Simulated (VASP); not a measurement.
# Si (a cell with a defect) in VASP: single point with PBE+D3(BJ)

Aim: the single point of Si (a cell with a defect) with PBE+D3(BJ).

Program: VASP 6.6.1. These are calculated values, not measurements. Logs are shortened: lines on timing, memory, paths and dates and some standing lists are left out, and cuts for length are marked.

**1. The cell of the first run**

The cell holds a defect, 17 atoms: a = 7.679 Å, b = 7.679 Å, c = 7.679 Å, α = 60.00°, β = 60.00°, γ = 60.00°.

**2. Single point, PBE+D3(BJ)**

INCAR

```
SYSTEM = Si
PREC = Accurate
ENCUT = 400
EDIFF = 1E-6
ISMEAR = 0
SIGMA = 0.05
LREAL = .FALSE.
LASPH = .TRUE.
NELM = 120
ALGO = Normal
ISIF = 2
LWAVE = .FALSE.
LCHARG = .FALSE.
GGA = PE
IVDW = 12
NBANDS = 48
GGA_COMPAT = .FALSE.
```

KPOINTS

```
Automatic mesh
0
G
  2 2 2
  0 0 0
```

POSCAR

```
Si
1.0
    0.0000000000      5.4300000000      5.4300000000
    5.4300000000      0.0000000000      5.4300000000
    5.4300000000      5.4300000000      0.0000000000
Si
17
Direct
   -0.0033695212     -0.0033868324      0.0033011971
    0.1247897790      0.1248179558      0.1260884899
    0.0001381215      0.0001850829      0.5060449355
    0.1200339779      0.1200232965      0.6349916206
   -0.0038280847      0.4973306630      0.0020461326
    0.1243620626      0.6176478821      0.1260699816
   -0.0007031308      0.4885697974      0.5056618785
    0.1258046961      0.6190649171      0.6295824125
    0.4973025783     -0.0037860037      0.0020493554
    0.6176644567      0.1243721915      0.1260604052
    0.4885768877     -0.0006829650      0.5056494475
    0.6190254144      0.1258502762      0.6295852670
    0.4969099448      0.4969202578      0.0019333333
    0.6225587477      0.6225998158      0.1242791897
    0.4982555249      0.4983006446      0.4978623389
    0.6186635359      0.6186830571      0.6294834254
    0.8698045120      0.8697962247      0.3859818600
```

Potentials or basis: VASP PAW PBE potentials, release 64 (Si).

On the command line:

```sh
> cat potpaw_PBE.64/Si/POTCAR > POTCAR
> mpirun -np 1 vasp_std > vasp.out
```

OUTCAR:

```text
SYSTEM = Si
   PREC = Accurate
   ENCUT = 400
   EDIFF = 1E-6
   ISMEAR = 0
   LREAL = .FALSE.
   LASPH = .TRUE.
   NELM = 120
   ISIF = 2
   GGA = PE
   IVDW = 12
 IVDW          = 12

 ion  position               nearest neighbor table
   1  0.997  0.997  0.003-   4 2.31   6 2.38  10 2.38   2 2.38  17 2.40
   2  0.125  0.125  0.126-   9 2.34   5 2.34   1 2.38   3 2.38  17 2.77
   3  0.000  0.000  0.506-   4 2.31   2 2.38  17 2.39  12 2.39   8 2.39
   4  0.120  0.120  0.635-   1 2.31  11 2.31   7 2.31   3 2.31
   5  0.996  0.497  0.002-   8 2.34   2 2.34   6 2.34  14 2.34
   6  0.124  0.618  0.126-   5 2.34  13 2.34   1 2.38   7 2.38  17 2.78
   7  0.999  0.489  0.506-   4 2.31   6 2.38  16 2.39   8 2.39  17 2.39
   8  0.126  0.619  0.630-   5 2.34  15 2.34   7 2.39   3 2.39  17 2.71
   9  0.497  0.996  0.002-  12 2.34   2 2.34  10 2.34  14 2.34
  10  0.618  0.124  0.126-   9 2.34  13 2.34   1 2.38  11 2.38  17 2.78
  11  0.489  0.999  0.506-   4 2.31  10 2.38  16 2.39  12 2.39  17 2.39
  12  0.619  0.126  0.630-   9 2.34  15 2.34  11 2.39   3 2.39  17 2.71
  13  0.497  0.497  0.002-  16 2.34  10 2.34   6 2.34  14 2.34
  14  0.623  0.623  0.124-  15 2.34   5 2.34   9 2.34  13 2.34
  15  0.498  0.498  0.498-  16 2.34  12 2.34   8 2.34  14 2.34
  16  0.619  0.619  0.629-  13 2.34  15 2.34   7 2.39  11 2.39  17 2.73
  17  0.870  0.870  0.386-   3 2.39   7 2.39  11 2.39   1 2.40   8 2.71  12 2.71  16 2.73   2 2.77
                             6 2.78  10 2.78

  LATTYP: Found a face centered cubic cell.
 ALAT       =    10.8600000000

  Lattice vectors:

 A1 = (   0.0000000000,   5.4300000000,   5.4300000000)
 A2 = (   5.4300000000,   0.0000000000,   5.4300000000)
 A3 = (   5.4300000000,   5.4300000000,   0.0000000000)

Analysis of symmetry for initial positions (statically):
=====================================================================
 Subroutine PRICEL returns:
 Original cell was already a primitive cell.

 Routine SETGRP: Setting up the symmetry group for a
 face centered cubic supercell.

 Subroutine GETGRP returns: Found  1 space group operations
 (whereof  1 operations were pure point group operations)
 out of a pool of 48 trial point group operations.

The static configuration has the point symmetry C_1 .

Analysis of symmetry for dynamics (positions and initial velocities):
=====================================================================
 Subroutine PRICEL returns:
 Original cell was already a primitive cell.

 Routine SETGRP: Setting up the symmetry group for a
 face centered cubic supercell.

 Subroutine GETGRP returns: Found  1 space group operations
 (whereof  1 operations were pure point group operations)
 out of a pool of 48 trial point group operations.

The dynamic configuration has the point symmetry C_1 .

 Subroutine INISYM returns: Found  1 space group operations
 (whereof  1 operations are pure point group operations),
 and found     1 'primitive' translations

----------------------------------------------------------------------------------------

                                     Primitive cell

  volume of cell :     320.2060

  direct lattice vectors                    reciprocal lattice vectors
     0.000000000  5.430000000  5.430000000    -0.092081031  0.092081031  0.092081031
     5.430000000  0.000000000  5.430000000     0.092081031 -0.092081031  0.092081031
     5.430000000  5.430000000  0.000000000     0.092081031  0.092081031 -0.092081031

  length of vectors
     7.679179644  7.679179644  7.679179644     0.159489025  0.159489025  0.159489025

  position of ions in fractional coordinates (direct lattice)
     0.996630479  0.996613168  0.003301197
     0.124789779  0.124817956  0.126088490
     0.000138122  0.000185083  0.506044936
     0.120033978  0.120023297  0.634991621
     0.996171915  0.497330663  0.002046133
     0.124362063  0.617647882  0.126069982
[... 9 lines left out ...]
     0.618663536  0.618683057  0.629483425
     0.869804512  0.869796225  0.385981860

  ion indices of the primitive-cell ions
   primitive index   ion index
                 1           1
                 2           2
                 3           3
                 4           4
                 5           5
                 6           6
[... 9 lines left out ...]
                16          16
                17          17

----------------------------------------------------------------------------------------

 KPOINTS: Automatic mesh

Automatic generation of k-mesh.
 Grid dimensions read from file:
 generate k-points for:    2    2    2

 Generating k-lattice:

  Cartesian coordinates                     Fractional coordinates (reciprocal lattice)
    -0.046040516  0.046040516  0.046040516     0.500000000  0.000000000  0.000000000
     0.046040516 -0.046040516  0.046040516     0.000000000  0.500000000  0.000000000
     0.046040516  0.046040516 -0.046040516     0.000000000  0.000000000  0.500000000

  Length of vectors
     0.079744512  0.079744512  0.079744512

  Shift w.r.t. Gamma in fractional coordinates (k-lattice)
     0.000000000  0.000000000  0.000000000

 Subroutine IBZKPT returns following result:
 ===========================================

 Found      8 irreducible k-points:

 Following reciprocal coordinates:
            Coordinates               Weight
  0.000000  0.000000  0.000000      1.000000
  0.500000  0.000000  0.000000      1.000000
  0.000000  0.500000  0.000000      1.000000
  0.000000  0.000000  0.500000      1.000000
  0.500000  0.500000  0.500000      1.000000
  0.500000  0.500000  0.000000      1.000000
  0.000000  0.500000  0.500000      1.000000
  0.500000  0.000000  0.500000      1.000000
   k-points           NKPTS =      8   k-points in BZ     NKDIM =      8   number of bands    NBANDS=     48
   number of dos      NEDOS =    301   number of ions     NIONS =     17
   total plane-waves  NPLWV = 125000
   dimension x,y,z NGX =    50 NGY =   50 NGZ =   50
   dimension x,y,z NGXF=   100 NGYF=  100 NGZF=  100
   ions per type =              17
   NGX,Y,Z   is equivalent  to a cutoff of  10.82, 10.82, 10.82 a.u.
   NGXF,Y,Z  is equivalent  to a cutoff of  21.65, 21.65, 21.65 a.u.
 SYSTEM =  Si
   PREC   = accura    normal or accurate (medium, high low for compatibility)
   ISTART =      0    job   : 0-new  1-cont  2-samecut
   ICHARG =      2    charge: 1-file 2-atom 10-const
   ISPIN  =      1    spin polarized calculation?
   LNONCOLLINEAR =      F non collinear calculations
   LSORBIT =      F    spin-orbit coupling
   LASPH  =      T    aspherical Exc in radial PAW
   ENCUT  =  400.0 eV  29.40 Ry    5.42 a.u.  12.52 12.52 12.52*2*pi/ulx,y,z
   NELM   =    120;   NELMIN=  2; NELMDL= -5     # of ELM steps
   EDIFF  = 0.1E-05   stopping-criterion for ELM
   LREAL  =      F    real-space projection
   EDIFFG = 0.1E-04   stopping-criterion for IOM
   NSW    =      0    number of steps for IOM
   IBRION =     -1    ionic relax: 0-MD 1-quasi-New 2-CG
   NFREE  =      0    steps in history (QN), initial steepest desc. (CG)
   ISIF   =      2    stress and relaxation
   ISYM   =      2    0-nonsym 1-usesym 2-fastsym
   POTIM  = 0.5000    time-step for ionic-motion
   TEBEG  =    0.0;   TEEND  =   0.0 temperature during run
   PSTRESS=    0.0 pullay stress
   NELECT =      68.0000    total number of electrons
   NUPDOWN=      -1.0000    fix difference up-down
   EMIN   =  10.00;   EMAX   =-10.00  energy-range for DOS
   EFERMI =   0.00;   METHOD = LEGACY
   ISMEAR =     0;   SIGMA  =   0.05  broadening in eV -4-tet -1-fermi 0-gaus
   EFERMI_NEDOS =   21; number of points for ismear=-14 and -15
   IALGO  =     38    algorithm
   IMIX   =      4    mixing-type and parameters
     AMIX     =   0.40;   BMIX     =  1.00
     AMIX_MAG =   1.60;   BMIX_MAG =  1.00
  volume/ion in A,a.u.               =      18.84       127.11
  Fermi-wavevector in a.u.,A,eV,Ry     =   0.976715  1.845724 12.979587  0.953973
  Thomas-Fermi vector in A             =   2.107356
   LORBIT       =      0    0 simple, 1 ext, 2 COOP (PROOUT), +10 PAW based schemes
   GGA     = PE    functional components
   LHFCALC =     F    Hartree Fock is set to
   AEXX    =    0.0000 exact exchange contribution
   IVDW    =    12    specifies the selected vdW correction
   LEPSILON=     F    determine dielectric tensor
   LRPA    =     F    only Hartree local field effects (RPA)
 non-spin polarized calculation
 Gauss-broadening in eV      SIGMA  =   0.05
  energy-cutoff  :      400.00
  volume of cell :      320.21
 maximum number of plane-waves:      5817
   NGX = 25   NGY = 25   NGZ = 25

 number of electron      67.9999998 magnetization

 Free energy of the ion-electron system (eV)
  ---------------------------------------------------
  ext. energy  EPLUGINS =         0.00000000
  ---------------------------------------------------
  free energy    TOTEN  =       -87.98220298 eV

  energy without entropy =      -87.97222881  energy(sigma->0) =      -87.97721589

 E-fermi :   6.9096     XC(G=0):  -9.6746

 val. band max:        6.6903838887   @ k =   0.0000   0.0000   0.0000
 cond. band min:       6.9245590293   @ k =   0.5000   0.5000   0.0000
 fundamental gap:      0.2341751406
 Fermi energy:         6.9095694454

 k-point     1 :       0.0000    0.0000    0.0000
  band No.  band energies     occupation
      1      -6.3194      2.00000
      2      -3.7752      2.00000
      3      -3.6329      2.00000
      4      -3.6313      2.00000
      5      -3.6173      2.00000
      6      -2.8082      2.00000
[... 38 lines left out ...]
     45       8.1349      0.00000
     46       9.0426      0.00000

 k-point     2 :       0.5000    0.0000    0.0000
  band No.  band energies     occupation
      1      -5.9177      2.00000
      2      -4.9557      2.00000
      3      -3.5759      2.00000
      4      -3.4369      2.00000
      5      -3.4148      2.00000
      6      -2.9539      2.00000
[... 286 lines left out ...]
 k-point     8 :       0.5000    0.0000    0.5000
  band No.  band energies     occupation
      1      -5.7851      2.00000
      2      -4.7245      2.00000
      3      -3.9855      2.00000
      4      -3.8809      2.00000
      5      -3.8737      2.00000
      6      -3.6298      2.00000
[... 38 lines left out ...]
     45      10.1048      0.00000
     46      10.1477      0.00000
 [bands above 46 left out]

------------------------ aborting loop because EDIFF is reached ----------------------------------------

 Edisp (eV)   -5.64340

 E8    (eV) :    -2.3346

  FORCE on cell =-STRESS in cart. coord.  units (eV):
  Direction    XX          YY          ZZ          XY          YZ          ZX
  --------------------------------------------------------------------------------------
  -------------------------------------------------------------------------------------
  Total       4.74416     4.74504     4.72658     0.00245     0.00526     0.00475
  in kB      23.73777    23.74219    23.64982     0.01228     0.02632     0.02377
  external pressure =       23.71 kB  Pullay stress =        0.00 kB

 VOLUME and BASIS-vectors are now :
 -----------------------------------------------------------------------------
  energy-cutoff  :      400.00
  volume of cell :      320.21
      direct lattice vectors                 reciprocal lattice vectors
     0.000000000  5.430000000  5.430000000    -0.092081031  0.092081031  0.092081031
     5.430000000  0.000000000  5.430000000     0.092081031 -0.092081031  0.092081031
     5.430000000  5.430000000  0.000000000     0.092081031  0.092081031 -0.092081031

 POSITION                                       TOTAL-FORCE (eV/Angst)
 -----------------------------------------------------------------------------------
      5.42954      5.42963     10.82331        -0.016724     -0.016954      0.017944
      1.36242      1.36227      1.35537        -0.001622     -0.001589     -0.004843
      2.74883      2.74857      0.00175        -0.006787     -0.006618     -0.019443
      4.09973      4.09979      1.30351        -0.016151     -0.016352      0.008790
      2.71162      5.42032      8.10972         0.003502      0.007325     -0.002170
      4.03839      1.35985      4.02911         0.003350     -0.001176      0.004536
[... 9 lines left out ...]
      6.77754      6.77744      6.71879         0.006297      0.006213     -0.000680
      6.81887      6.81892      9.44603        -0.028208     -0.028252      0.014618
 -----------------------------------------------------------------------------------
    total drift:                                0.000013      0.000005      0.000204

  FREE ENERGIE OF THE ION-ELECTRON SYSTEM (eV)
  ---------------------------------------------------
  free  energy   TOTEN  =       -93.6256004223 eV

  energy  without entropy=      -93.6156262521  energy(sigma->0) =      -93.62061334
```

It took 1.8 min on 1 thread of Intel Xeon 8481C, shared host; peak memory 0.35 GiB.

What came out:

```yaml
Free_energy: -93.6256 eV
Pressure: 2.4 GPa
Largest_force: 0.043 eV/Å
Band_gap_on_the_k_mesh: zero (bands 34 and 35 overlap by 0.24 eV)
Dispersion_energy_per_atom: -0.332 eV
```

Forces in eV/Å, atoms in the order of the input:
```
Si  -0.017 -0.017  0.018
Si  -0.002 -0.002 -0.005
Si  -0.007 -0.007 -0.019
Si  -0.016 -0.016  0.009
Si   0.004  0.007 -0.002
Si   0.003 -0.001  0.005
Si   0.015 -0.002  0.004
Si   0.006  0.007 -0.003
Si   0.007  0.003 -0.002
Si  -0.001  0.003  0.004
Si  -0.002  0.015  0.004
Si   0.007  0.006 -0.003
Si   0.007  0.007 -0.004
Si   0.010  0.010 -0.008
Si   0.009  0.009 -0.010
Si   0.006  0.006 -0.001
Si  -0.028 -0.028  0.015
```

Caveat: the k points lie up to 0.50 Å⁻¹ apart.

The gap in the log of VASP goes by the Fermi energy; the results here count the filled bands.